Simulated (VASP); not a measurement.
# As (Cmce) in VASP: a series of runs, part 2 of 2

VASP 6.6.1.

### Step 3. Single point, LDA (22.77 Å³/atom)

This run uses another cell than the first one, of 22.77 Å³/atom.

Contents of INCAR:

```
PREC     = Accurate       # precision mode
ENCUT    = 520            # plane-wave cutoff, eV
EDIFF    = 1E-6           # SCF threshold, eV
ISMEAR   = -1             # smearing method
SIGMA    = 0.1            # smearing width, eV
LREAL    = F              # projectors in reciprocal space
LASPH    = T              # aspherical terms in the spheres
NELM     = 100            # most SCF steps
ALGO     = Normal         # electronic algorithm
ISIF     = 2              # what is computed and relaxed
LWAVE    = F              # write WAVECAR
LCHARG   = F              # write CHGCAR
NBANDS   = 18             # bands
```

Contents of KPOINTS:

```
regular mesh
0
Gamma
  10 10 9
```

Contents of POSCAR:

```
As
1.0
    1.9046173206     -5.5175366112      0.0000000000
    1.9046173206      5.5175366112      0.0000000000
    0.0000000000      0.0000000000      4.3337450764
As
4
Direct
    0.1126981204      0.8873018796      0.9457082203
    0.6126981204      0.3873018796      0.5542917797
    0.8873018796      0.1126981204      0.0542917797
    0.3873018796      0.6126981204      0.4457082203
```

Potentials or basis: VASP PAW LDA potentials, release 64 (As).

Started as:

```bash
$ cat potpaw_LDA.64/As/POTCAR > POTCAR
$ mpirun -np 1 vasp_std > vasp.out
```

It took 97 s on 1 thread of Intel Xeon 6975P-C (Granite Rapids), shared host; peak memory 0.33 GiB.

Results (log left out):

| Property | Result |
| --- | --- |
| Free energy | -21.2678 eV |
| Pressure | -4.9 GPa |
| Largest force | 0.465 eV/Å |
| Band gap on the k mesh | zero (bands 10 and 11 overlap by 0.27 eV) |

Forces on the atoms (eV/Å):
```
As   0.000  0.360 -0.295
As   0.000  0.360  0.295
As   0.000 -0.360  0.295
As   0.000 -0.360 -0.295
```

Stress tensor (GPa, compression positive):
```
-5.31  0.00  0.00
 0.00 -4.75  0.00
 0.00  0.00 -4.52
```

Levels at points of the mesh, in eV from the Fermi level:
| k point | band 6 | band 7 | band 8 | band 9 | band 10 | band 11 | band 12 | band 13 | band 14 | band 15 |
| --- | --- | --- | --- | --- | --- | --- | --- | --- | --- | --- |
| (0.00, 0.00, 0.00) | -3.92 | -3.10 | -2.12 | -1.82 | -0.73 | 2.05 | 2.44 | 2.51 | 3.52 | 4.68 |
| (0.50, 0.00, 0.00) | -3.30 | -2.19 | -2.19 | -1.91 | -1.91 | 0.88 | 0.88 | 1.24 | 1.24 | 3.16 |
| (0.50, 0.50, 0.00) | -3.88 | -3.54 | -1.56 | -1.40 | -0.43 | 0.00 | 2.14 | 2.24 | 3.10 | 4.75 |

Caveat: the cell stands under tension.

### Step 4. Single point, LDA (23.61 Å³/atom)

This run uses another cell than the first one, of 23.61 Å³/atom.

Contents of INCAR:

```
SYSTEM = As
PREC = Accurate
ENCUT = 520
EDIFF = 1E-6
ISMEAR = -1
SIGMA = 0.1
LREAL = .False.
LASPH = .True.
NELM = 80
ALGO = Normal
ISIF = 2
LWAVE = .False.
LCHARG = .True.
GGA = CA
LELF = .True.
LVHAR = .True.
NBANDS = 18
```

Contents of KPOINTS:

```
Automatic mesh
0
Gamma
  10 10 9
  0 0 0
```

Contents of POSCAR:

```
As
1.0
    1.9278466505     -5.5848302751      0.0000000000
    1.9278466505      5.5848302751      0.0000000000
    0.0000000000      0.0000000000      4.3866008353
As
4
Direct
    0.1126981204      0.8873018796      0.9457082203
    0.6126981204      0.3873018796      0.5542917797
    0.8873018796      0.1126981204      0.0542917797
    0.3873018796      0.6126981204      0.4457082203
```

Potentials or basis: VASP PAW LDA potentials, release 64 (As).

Started as:

```bash
$ cat potpaw_LDA.64/As/POTCAR > POTCAR
$ mpirun -np 1 vasp_std > vasp.out
```

OUTCAR:

```text
SYSTEM = As
   PREC = Accurate
   ENCUT = 520
   EDIFF = 1E-6
   ISMEAR = -1
   LREAL = .False.
   LASPH = .True.
   NELM = 80
   ISIF = 2
   GGA = CA

 ion  position               nearest neighbor table
   1  0.113  0.887  0.946-   3 2.56   2 2.58   2 2.58
   2  0.613  0.387  0.554-   4 2.56   1 2.58   1 2.58
   3  0.887  0.113  0.054-   1 2.56   4 2.58   4 2.58
   4  0.387  0.613  0.446-   2 2.56   3 2.58   3 2.58

  LATTYP: Found a base centered orthorhombic cell.
 ALAT       =     3.8556933010
 B/A-ratio  =     2.8969266169
 C/A-ratio  =     1.1376944411

  Lattice vectors:

 A1 = (   1.9278466505,  -5.5848302751,   0.0000000000)
 A2 = (   1.9278466505,   5.5848302751,   0.0000000000)
 A3 = (   0.0000000000,   0.0000000000,   4.3866008353)

Analysis of symmetry for initial positions (statically):
=====================================================================
 Subroutine PRICEL returns:
 Original cell was already a primitive cell.

 Routine SETGRP: Setting up the symmetry group for a
 base centered orthorhombic supercell.

[... 173 lines left out ...]

 val. band max:        4.1099300564   @ k =   0.5000   0.5000   0.1111
 cond. band min:       4.1595186015   @ k =  -0.4000   0.4000   0.3333
 fundamental gap:      0.0495885451
 Fermi energy:         4.1145433218

 k-point     1 :       0.0000    0.0000    0.0000
  band No.  band energies     occupation
      1      -9.9181      2.00000
      2      -7.3264      2.00000
      3      -4.8886      2.00000
      4      -2.1599      2.00000
      5      -1.4245      2.00000
      6       0.3795      2.00000
[... 481 lines left out ...]
      5       0.5811      2.00000
      6       0.8965      2.00000
[... 10 lines left out ...]
     17      10.4105      0.00000
     18      11.6630      0.00000

 [... further k-points ...]

------------------------ aborting loop because EDIFF is reached ----------------------------------------

  FORCE on cell =-STRESS in cart. coord.  units (eV):
  Direction    XX          YY          ZZ          XY          YZ          ZX
  --------------------------------------------------------------------------------------
  -------------------------------------------------------------------------------------
  Total       -4.3733001     -3.9343265     -3.6947129      0.0000000      0.0000000      0.0000000
  in kB      -74.1787115    -66.7329619    -62.6687031      0.0000000      0.0000000      0.0000000
  external PRESSURE =     -67.8601255 kB  Pullay stress =       0.0000000 kB

 VOLUME and BASIS-vectors are now :
 -----------------------------------------------------------------------------
  energy-cutoff  :      520.00
  volume of cell :       94.46
      direct lattice vectors                 reciprocal lattice vectors
     1.927846651 -5.584830275  0.000000000     0.259356728 -0.089528235  0.000000000
     1.927846651  5.584830275  0.000000000     0.259356728  0.089528235  0.000000000
     0.000000000  0.000000000  4.386600835     0.000000000  0.000000000  0.227966947

 POSITION                                       TOTAL-FORCE (eV/Angst)
 -----------------------------------------------------------------------------------
      1.92785      4.32603      4.14844         0.000000      0.531223     -0.438258
      1.92785     -1.25880      2.43146         0.000000      0.531223      0.438258
      1.92785     -4.32603      0.23816         0.000000     -0.531223      0.438258
      1.92785      1.25880      1.95514         0.000000     -0.531223     -0.438258
 -----------------------------------------------------------------------------------
    total drift:                               -0.000000      0.000000     -0.000000

  FREE ENERGIE OF THE ION-ELECTRON SYSTEM (eV)
  ---------------------------------------------------
  free  energy   TOTEN  =       -21.1445408005 eV

  energy  without entropy=      -21.1297597568  energy(sigma->0) =      -21.13715028
```

Wall time 2 min (1 thread of Intel Xeon 6975P-C (Granite Rapids), shared host); peak memory 0.35 GiB.

Results:

- Free energy: -21.1445 eV
- Pressure: -6.8 GPa
- Largest force: 0.689 eV/Å
- Band gap on the k mesh: zero (bands 10 and 11 overlap by 0.23 eV)

Forces on the atoms (eV/Å):
```
As   0.000  0.531 -0.438
As   0.000  0.531  0.438
As   0.000 -0.531  0.438
As   0.000 -0.531 -0.438
```

Caveat: the cell stands under tension.

### Step 5. Single point, LDA

This run uses another cell than the first one, of 21.08 Å³/atom.

Contents of INCAR:

```
ALGO     = Normal         # electronic algorithm
EDIFF    = 1E-7           # SCF threshold, eV
ENCUT    = 520            # plane-wave cutoff, eV
GGA      = CA             # functional
ISIF     = 2              # what is computed and relaxed
ISMEAR   = -1             # smearing method
LASPH    = True           # aspherical terms in the spheres
LCHARG   = False          # write CHGCAR
LREAL    = False          # projectors in reciprocal space
LWAVE    = False          # write WAVECAR
NBANDS   = 18             # bands
NELM     = 100            # most SCF steps
PREC     = Accurate       # precision mode
SIGMA    = 0.1            # smearing width, eV
```

Contents of KPOINTS:

```
k-points
0
Gamma
  12 12 10
```

Contents of POSCAR:

```
As
1.0
    1.8563782767     -5.3777916408      0.0000000000
    1.8563782767      5.3777916408      0.0000000000
    0.0000000000      0.0000000000      4.2239824921
As
4
Direct
    0.1126981204      0.8873018796      0.9457082203
    0.6126981204      0.3873018796      0.5542917797
    0.8873018796      0.1126981204      0.0542917797
    0.3873018796      0.6126981204      0.4457082203
```

Started as:

```bash
$ cat potpaw_LDA.64/As/POTCAR > POTCAR
$ mpirun -np 1 vasp_std > vasp.out
```

It took 3.6 min on 1 thread of Intel Xeon 6975P-C (Granite Rapids), shared host; peak memory 0.4 GiB.

Results (log left out):

```yaml
Free_energy: -21.3659 eV
Pressure: 0.5 GPa
Largest_force: 0.087 eV/Å
Band_gap_on_the_k_mesh: zero (bands 10 and 11 overlap by 0.52 eV)
```

Forces on the atoms (eV/Å):
```
As   0.000 -0.065  0.057
As   0.000 -0.065 -0.057
As   0.000  0.065 -0.057
As   0.000  0.065  0.057
```

Stress tensor (GPa, compression positive):
```
0.41 0.00 0.00
0.00 0.57 0.00
0.00 0.00 0.42
```

Levels at points of the mesh, in eV from the Fermi level:
```csv
k point,band 7,band 8,band 9,band 10,band 11,band 12,band 13,band 14
"(0.00, 0.00, 0.00)",-3.42,-2.35,-2.04,-0.83,1.94,2.46,2.50,3.74
"(0.50, 0.00, 0.00)",-2.35,-2.35,-2.12,-2.12,0.79,0.79,1.28,1.28
"(0.50, 0.50, 0.00)",-3.90,-1.74,-1.54,-0.56,0.03,1.96,2.34,3.27
"(0.00, 0.00, 0.50)",-2.16,-2.16,-0.54,-0.54,0.84,0.84,1.59,1.59
"(0.50, 0.00, 0.50)",-4.86,-4.86,-1.87,-1.87,1.93,1.93,5.42,5.42
"(0.50, 0.50, 0.50)",-1.69,-1.69,-1.14,-1.14,1.39,1.39,1.87,1.87
```

### Step 6. Summary

```csv
cell,k mesh,gap on the mesh (eV),pressure (GPa),largest force (eV/Å)
"a = 5.764, b = 5.764, c = 4.280 Å, angles 90.0, 90.0, 141.9°, 4 atoms",10 × 10 × 9,none,-2.5,0.21
"a = 5.837, b = 5.837, c = 4.334 Å, angles 90.0, 90.0, 141.9°, 4 atoms",10 × 10 × 9,none,-4.9,0.47
"a = 5.908, b = 5.908, c = 4.387 Å, angles 90.0, 90.0, 141.9°, 4 atoms",10 × 10 × 9,none,-6.8,0.69
"a = 5.689, b = 5.689, c = 4.224 Å, angles 90.0, 90.0, 141.9°, 4 atoms",12 × 12 × 10,none,0.5,0.09
```

Alike in all rows: task single point; level LDA; potentials or basis VASP PAW LDA potentials, release 64 (As); no spin polarisation; cutoff (eV) 520; smearing fermi-dirac 0.1 eV.

Caveats: the cell stands under tension (at least some runs).

Total energies depend on the potentials used, so only differences within one code and one set of settings carry meaning.

The gap in the log of VASP goes by the Fermi energy; the results here count the filled bands.